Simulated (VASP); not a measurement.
# GaBiSe3 (R3m) in VASP: notebook

Runs on GaBiSe3. Level: PBE. Tasks: single point.

Program: VASP 6.6.1. These are calculated values, not measurements. Logs are shortened: lines on timing, memory, paths and dates and some standing lists are left out, and cuts for length are marked.

**1. The cell of the first run**

The structure is trigonal, space group R3m (No. 160). The conventional cell has a = 3.959 Å, b = 3.959 Å, c = 30.903 Å, α = 90.00°, β = 90.00°, γ = 120.00°. Within 3.4 Å of Ga (site symmetry 3m) lie 6 Se at 2.58 to 2.84 Å. Within 3.7 Å of Bi (site symmetry 3m) lie 6 Se at 2.83 to 3.08 Å. Se (site symmetry 3m) has 3 Ga at 2.58 Å within 3.4 Å. Se (site symmetry 3m) has 3 Ga at 2.84 Å and 3 Bi at 3.08 Å and 3 Se at 3.68 Å within 3.7 Å. Se (site symmetry 3m) has 3 Bi at 2.83 Å within 3.7 Å.

**2. Single point, PBE**

INCAR

```
SYSTEM = GaBiSe3
ALGO     = Normal         ! electronic algorithm
EDIFF    = 1E-6           ! SCF threshold, eV
ENCUT    = 520            ! plane-wave cutoff, eV
GGA      = PE             ! functional
ISIF     = 2              ! what is computed and relaxed
ISMEAR   = 0              ! smearing method
LASPH    = .True.         ! aspherical terms in the spheres
LCHARG   = .True.         ! write CHGCAR
LELF     = .True.         ! ELF
LREAL    = .False.        ! projectors in reciprocal space
LVHAR    = .True.       
LWAVE    = .False.        ! write WAVECAR
NBANDS   = 31             ! bands
NELM     = 80             ! most SCF steps
PREC     = Accurate       ! precision mode
SIGMA    = 0.02           ! smearing width, eV
```

KPOINTS

```
k-points
0
Gamma
  12 12 12
  0 0 0
```

POSCAR

```
GaBiSe3
1.0
    1.9793333693      1.1427686536     10.3009874398
   -1.9793333693      1.1427686536     10.3009874398
    0.0000000000     -2.2855373072     10.3009874398
Ga Bi Se
1 1 3
Direct
    0.1839374864      0.1839374864      0.1839374864
    0.3957355162      0.3957355162      0.3957355162
    0.5559740699      0.5559740699      0.5559740699
    0.7958354583      0.7958354583      0.7958354583
    0.0083174691      0.0083174691      0.0083174691
```

Potentials or basis: VASP PAW PBE potentials, release 64 (Ga_d, Bi_d, Se).

Launch:

```
$ cat potpaw_PBE.64/Ga_d/POTCAR potpaw_PBE.64/Bi_d/POTCAR potpaw_PBE.64/Se/POTCAR > POTCAR
$ mpirun -np 1 vasp_std > vasp.out
```

OUTCAR:

```text
SYSTEM = GaBiSe3
   EDIFF = 1E-6
   ENCUT = 520
   GGA = PE
   ISIF = 2
   ISMEAR = 0
   LASPH = .True.
   LREAL = .False.
   NELM = 80
   PREC = Accurate

 ion  position               nearest neighbor table
   1  0.184  0.184  0.184-   3 2.58   3 2.58   3 2.58   4 2.84   4 2.84   4 2.84
   2  0.396  0.396  0.396-   5 2.83   5 2.83   5 2.83   4 3.08   4 3.08   4 3.08
   3  0.556  0.556  0.556-   1 2.58   1 2.58   1 2.58
   4  0.796  0.796  0.796-   1 2.84   1 2.84   1 2.84   2 3.08   2 3.08   2 3.08
   5  0.008  0.008  0.008-   2 2.83   2 2.83   2 2.83

  LATTYP: Found a trigonal (rhomboedric) cell.
 ALAT       =    10.5514938761
 COS(alpha) =     0.9296215033

  Lattice vectors:

 A1 = (   1.9793333693,   1.1427686536,  10.3009874398)
 A2 = (  -1.9793333693,   1.1427686536,  10.3009874398)
 A3 = (   0.0000000000,  -2.2855373072,  10.3009874398)

Analysis of symmetry for initial positions (statically):
=====================================================================
 Subroutine PRICEL returns:
 Original cell was already a primitive cell.

 Routine SETGRP: Setting up the symmetry group for a
 trigonal (rhombohedral) supercell.

 Subroutine GETGRP returns: Found  6 space group operations
 (whereof  6 operations were pure point group operations)
 out of a pool of 12 trial point group operations.

The static configuration has the point symmetry C_3v.

Analysis of symmetry for dynamics (positions and initial velocities):
=====================================================================
 Subroutine PRICEL returns:
 Original cell was already a primitive cell.

 Routine SETGRP: Setting up the symmetry group for a
 trigonal (rhombohedral) supercell.

 Subroutine GETGRP returns: Found  6 space group operations
 (whereof  6 operations were pure point group operations)
 out of a pool of 12 trial point group operations.

The dynamic configuration has the point symmetry C_3v.

 Subroutine INISYM returns: Found  6 space group operations
 (whereof  6 operations are pure point group operations),
 and found     1 'primitive' translations

----------------------------------------------------------------------------------------

                                     Primitive cell

  volume of cell :     139.8001

  direct lattice vectors                    reciprocal lattice vectors
     1.979333369  1.142768654 10.300987440     0.252610302  0.145844626  0.032359357
    -1.979333369  1.142768654 10.300987440    -0.252610302  0.145844626  0.032359357
[... 92 lines left out ...]
   LREAL  =      F    real-space projection
   EDIFFG = 0.1E-04   stopping-criterion for IOM
   NSW    =      0    number of steps for IOM
   IBRION =     -1    ionic relax: 0-MD 1-quasi-New 2-CG
   NFREE  =      0    steps in history (QN), initial steepest desc. (CG)
   ISIF   =      2    stress and relaxation
   ISYM   =      2    0-nonsym 1-usesym 2-fastsym
   POTIM  = 0.5000    time-step for ionic-motion
   TEBEG  =    0.0;   TEEND  =   0.0 temperature during run
   PSTRESS=    0.0 pullay stress
   NELECT =      46.0000    total number of electrons
   NUPDOWN=      -1.0000    fix difference up-down
   EMIN   =  10.00;   EMAX   =-10.00  energy-range for DOS
   EFERMI =   0.00;   METHOD = LEGACY
   ISMEAR =     0;   SIGMA  =   0.02  broadening in eV -4-tet -1-fermi 0-gaus
   EFERMI_NEDOS =   21; number of points for ismear=-14 and -15
   IALGO  =     38    algorithm
   IMIX   =      4    mixing-type and parameters
     AMIX     =   0.40;   BMIX     =  1.00
     AMIX_MAG =   1.60;   BMIX_MAG =  1.00
  volume/ion in A,a.u.               =      27.96       188.68
  Fermi-wavevector in a.u.,A,eV,Ry     =   1.130208  2.135783 17.379671  1.277370
  Thomas-Fermi vector in A             =   2.266904
   LORBIT       =      0    0 simple, 1 ext, 2 COOP (PROOUT), +10 PAW based schemes
   GGA     = PE    functional components
   LHFCALC =     F    Hartree Fock is set to
   AEXX    =    0.0000 exact exchange contribution
   IVDW    =     0    specifies the selected vdW correction
   LEPSILON=     F    determine dielectric tensor
   LRPA    =     F    only Hartree local field effects (RPA)
 non-spin polarized calculation
 Gauss-broadening in eV      SIGMA  =   0.02
  energy-cutoff  :      520.00
  volume of cell :      139.80
 maximum number of plane-waves:      3813
   NGX = 39   NGY = 39   NGZ = 39

 number of electron      46.0000000 magnetization

 Free energy of the ion-electron system (eV)
  ---------------------------------------------------
  ext. energy  EPLUGINS =         0.00000000
  ---------------------------------------------------
  free energy    TOTEN  =       -19.16456903 eV

  energy without entropy =      -19.16456903  energy(sigma->0) =      -19.16456903

 E-fermi :   3.5212     XC(G=0):  -9.0655

 val. band max:        3.4117983181   @ k =   0.5000   0.5000   0.4167
 cond. band min:       3.9628475804   @ k =  -0.4167  -0.4167   0.0833
 fundamental gap:      0.5510492623
 Fermi energy:         3.5212214746

 k-point     1 :       0.0000    0.0000    0.0000
  band No.  band energies     occupation
      1     -19.5739      2.00000
      2     -19.5739      2.00000
      3     -19.5463      2.00000
      4     -19.5303      2.00000
      5     -19.5303      2.00000
      6     -11.4376      2.00000
[... 805 lines left out ...]
     30       9.5281      0.00000
     31      10.3289      0.00000

 [... further k-points ...]

------------------------ aborting loop because EDIFF is reached ----------------------------------------

  FORCE on cell =-STRESS in cart. coord.  units (eV):
  Direction    XX          YY          ZZ          XY          YZ          ZX
  --------------------------------------------------------------------------------------
  -------------------------------------------------------------------------------------
  Total        0.0601739      0.0601739      0.0648256      0.0000000      0.0000000      0.0000000
  in kB        0.6896226      0.6896226      0.7429326      0.0000000      0.0000000      0.0000000
  external PRESSURE =       0.7073926 kB  Pullay stress =       0.0000000 kB

 VOLUME and BASIS-vectors are now :
 -----------------------------------------------------------------------------
  energy-cutoff  :      520.00
  volume of cell :      139.80
      direct lattice vectors                 reciprocal lattice vectors
     1.979333369  1.142768654 10.300987440     0.252610302  0.145844626  0.032359357
    -1.979333369  1.142768654 10.300987440    -0.252610302  0.145844626  0.032359357
     0.000000000 -2.285537307 10.300987440     0.000000000 -0.291689252  0.032359357

 POSITION                                       TOTAL-FORCE (eV/Angst)
 -----------------------------------------------------------------------------------
      0.00000      0.00000      5.68421         0.000000     -0.000000     -0.002183
      0.00000      0.00000     12.22940         0.000000      0.000000      0.006643
      0.00000      0.00000     17.18125         0.000000      0.000000      0.012921
      0.00000      0.00000     24.59367         0.000000     -0.000000     -0.007548
      0.00000      0.00000      0.25703         0.000000      0.000000     -0.009833
 -----------------------------------------------------------------------------------
    total drift:                               -0.000000      0.000000     -0.000486

  FREE ENERGIE OF THE ION-ELECTRON SYSTEM (eV)
  ---------------------------------------------------
  free  energy   TOTEN  =       -19.1645690342 eV

  energy  without entropy=      -19.1645690342  energy(sigma->0) =      -19.16456903
```

Wall time 87 min (1 thread of Intel Xeon Platinum 8488C (Sapphire Rapids), shared host); peak memory 1.5 GiB.

What came out:

- Free energy: -19.1646 eV
- Pressure: 0.1 GPa
- Largest force: 0.013 eV/Å
- Band gap on the k mesh: 0.55 eV (least direct gap 0.76 eV)

Forces on the atoms (eV/Å):
```
Ga   0.000  0.000 -0.002
Bi   0.000  0.000  0.007
Se   0.000  0.000  0.013
Se   0.000  0.000 -0.008
Se   0.000  0.000 -0.010
```

Levels at points of the mesh, in eV from the valence-band top:
```csv
k point,band 19,band 20,band 21,band 22,band 23,band 24,band 25,band 26,band 27,band 28
"(0.00, 0.00, 0.00)",-1.00,-1.00,-0.83,-0.78,-0.78,1.01,1.86,2.47,2.47,3.80
"(0.50, 0.00, 0.00)",-2.83,-2.25,-1.76,-1.07,-0.86,0.64,1.90,2.95,3.37,4.34
"(0.50, 0.50, 0.00)",-2.86,-2.18,-1.43,-1.07,-0.92,0.55,1.95,3.03,3.03,4.57
"(0.50, 0.50, 0.50)",-1.00,-1.00,-0.79,-0.79,-0.09,0.67,1.91,2.49,2.49,3.85
```

Caveat: spin-orbit coupling is left out, which moves the levels of the heavy elements. A k mesh can miss the band edges.

**3. Single point, PBE**

This run uses another cell than the first one, of 30.30 Å³/atom.

INCAR

```
  PREC = Accurate
  ENCUT = 500
  EDIFF = 1E-6
  ISMEAR = 0
  SIGMA = 0.15
  LREAL = F
  LASPH = T
  NELM = 120
  ALGO = Normal
  ISIF = 2
  LWAVE = F
  LCHARG = F
  GGA = PE
  NBANDS = 31
  GGA_COMPAT = F
```

KPOINTS

```
regular mesh
0
Gamma
  3 3 3
```

POSCAR

```
GaBiSe3
1.0
    3.1180451781      1.8002042208      4.4982327694
   -3.1180451781      1.8002042208      4.4982327694
    0.0000000000     -3.6004084479      4.4982327669
Ga Bi Se
1 1 3
Direct
    0.5787084730      0.5787084730      0.5787084730
    0.3747401393      0.3747401393      0.3747401393
    0.8707318445      0.3463226788      0.8707318445
    0.8707318445      0.8707318445      0.3463226788
    0.3463226788      0.8707318445      0.8707318445
```

Potentials or basis: VASP PAW PBE potentials, release 64 (Ga_d, Bi_d, Se).

Launch:

```
$ cat potpaw_PBE.64/Ga_d/POTCAR potpaw_PBE.64/Bi_d/POTCAR potpaw_PBE.64/Se/POTCAR > POTCAR
$ mpirun -np 1 vasp_std > vasp.out
```

OUTCAR:

```text
PREC = Accurate
   ENCUT = 500
   EDIFF = 1E-6
   ISMEAR = 0
   LREAL = F
   LASPH = T
   NELM = 120
   ISIF = 2
   GGA = PE

 ion  position               nearest neighbor table
   1  0.579  0.579  0.579-   4 2.46   3 2.46   5 2.46   2 2.75
   2  0.375  0.375  0.375-   1 2.75   5 3.12   3 3.12   3 3.12   5 3.12   4 3.12   4 3.12
   3  0.871  0.346  0.871-   1 2.46   2 3.12   2 3.12
   4  0.871  0.871  0.346-   1 2.46   2 3.12   2 3.12
   5  0.346  0.871  0.871-   1 2.46   2 3.12   2 3.12

  LATTYP: Found a trigonal (rhomboedric) cell.
 ALAT       =     5.7616871676
 COS(alpha) =     0.4142727171

  Lattice vectors:

 A1 = (   3.1180451781,   1.8002042208,   4.4982327694)
 A2 = (  -3.1180451781,   1.8002042208,   4.4982327694)
 A3 = (   0.0000000000,  -3.6004084479,   4.4982327669)

Analysis of symmetry for initial positions (statically):
=====================================================================
 Subroutine PRICEL returns:
 Original cell was already a primitive cell.

 Routine SETGRP: Setting up the symmetry group for a
 trigonal (rhombohedral) supercell.

 Subroutine GETGRP returns: Found  6 space group operations
 (whereof  6 operations were pure point group operations)
 out of a pool of 12 trial point group operations.

The static configuration has the point symmetry C_3v.

Analysis of symmetry for dynamics (positions and initial velocities):
=====================================================================
 Subroutine PRICEL returns:
 Original cell was already a primitive cell.

 Routine SETGRP: Setting up the symmetry group for a
 trigonal (rhombohedral) supercell.

 Subroutine GETGRP returns: Found  6 space group operations
 (whereof  6 operations were pure point group operations)
 out of a pool of 12 trial point group operations.

The dynamic configuration has the point symmetry C_3v.

[... 103 lines left out ...]
   IMIX   =      4    mixing-type and parameters
     AMIX     =   0.40;   BMIX     =  1.00
     AMIX_MAG =   1.60;   BMIX_MAG =  1.00
  volume/ion in A,a.u.               =      30.30       204.47
  Fermi-wavevector in a.u.,A,eV,Ry     =   1.100344  2.079348 16.473336  1.210756
  Thomas-Fermi vector in A             =   2.236753
   LORBIT       =      0    0 simple, 1 ext, 2 COOP (PROOUT), +10 PAW based schemes
   GGA     = PE    functional components
   LHFCALC =     F    Hartree Fock is set to
   AEXX    =    0.0000 exact exchange contribution
   IVDW    =     0    specifies the selected vdW correction
   LEPSILON=     F    determine dielectric tensor
   LRPA    =     F    only Hartree local field effects (RPA)
 non-spin polarized calculation
 Gauss-broadening in eV      SIGMA  =   0.15
  energy-cutoff  :      500.00
  volume of cell :      151.49
 maximum number of plane-waves:      3851
 NGX is ok and might be reduce to    42

 number of electron      45.9999979 magnetization

 Free energy of the ion-electron system (eV)
  ---------------------------------------------------
  ext. energy  EPLUGINS =         0.00000000
  ---------------------------------------------------
  free energy    TOTEN  =       -17.54069022 eV

  energy without entropy =      -17.52577861  energy(sigma->0) =      -17.53323442

 E-fermi :   3.2279     XC(G=0):  -8.6452

 val. band max:        3.0930282464   @ k =  -0.3333   0.3333   0.0000
 cond. band min:       3.2882657477   @ k =   0.0000   0.0000   0.0000
 fundamental gap:      0.1952375013
 Fermi energy:         3.2279131114

 k-point     1 :       0.0000    0.0000    0.0000
  band No.  band energies     occupation
      1     -20.2537      2.00000
      2     -20.2537      2.00000
      3     -20.1548      2.00000
      4     -20.1548      2.00000
      5     -20.1430      2.00000
      6     -11.8746      2.00000
[... 193 lines left out ...]
     30       9.0680      0.00000
     31       9.9345      0.00000

------------------------ aborting loop because EDIFF is reached ----------------------------------------

  FORCE on cell =-STRESS in cart. coord.  units (eV):
  Direction    XX          YY          ZZ          XY          YZ          ZX
  --------------------------------------------------------------------------------------
  -------------------------------------------------------------------------------------
  Total       -0.0116920     -0.0116920      0.0098100      0.0000000     -0.0000000      0.0000000
  in kB       -0.1236524     -0.1236524      0.1037485      0.0000000     -0.0000000      0.0000000
  external PRESSURE =      -0.0478521 kB  Pullay stress =       0.0000000 kB

 VOLUME and BASIS-vectors are now :
 -----------------------------------------------------------------------------
  energy-cutoff  :      500.00
  volume of cell :      151.49
      direct lattice vectors                 reciprocal lattice vectors
     3.118045178  1.800204221  4.498232769     0.160356881  0.092582088  0.074103176
    -3.118045178  1.800204221  4.498232769    -0.160356881  0.092582088  0.074103176
     0.000000000 -3.600408448  4.498232767     0.000000000 -0.185164177  0.074103176

 POSITION                                       TOTAL-FORCE (eV/Angst)
 -----------------------------------------------------------------------------------
      0.00000     -0.00000      7.80950         0.000000      0.000000     -0.024644
      0.00000     -0.00000      5.05701         0.000000     -0.000000      0.007111
      1.63513     -0.94404      9.39135         0.008261     -0.004769      0.005844
      0.00000      1.88809      9.39135         0.000000      0.009538      0.005844
     -1.63513     -0.94404      9.39135        -0.008261     -0.004769      0.005844
 -----------------------------------------------------------------------------------
    total drift:                               -0.000000      0.000001      0.000025

  FREE ENERGIE OF THE ION-ELECTRON SYSTEM (eV)
  ---------------------------------------------------
  free  energy   TOTEN  =       -17.5406902218 eV

  energy  without entropy=      -17.5257786098  energy(sigma->0) =      -17.53323442
```

Wall time 37 s (1 thread of Intel Xeon 8481C, shared host); peak memory 0.26 GiB.

What came out:

- Free energy: -17.5407 eV
- Pressure: 0.0 GPa
- Largest force: 0.025 eV/Å
- Band gap on the k mesh: zero (bands 23 and 24 overlap by 0.96 eV)

Forces on the atoms (eV/Å):
```
Ga   0.000  0.000 -0.025
Bi   0.000  0.000  0.007
Se   0.008 -0.005  0.006
Se   0.000  0.010  0.006
Se  -0.008 -0.005  0.006
```

Caveat: the k points lie up to 0.42 Å⁻¹ apart, too coarse for converged energies and pressures of a metal; spin-orbit coupling is left out, which moves the levels of the heavy elements.

The gap in the log of VASP goes by the Fermi energy; the results here count the filled bands.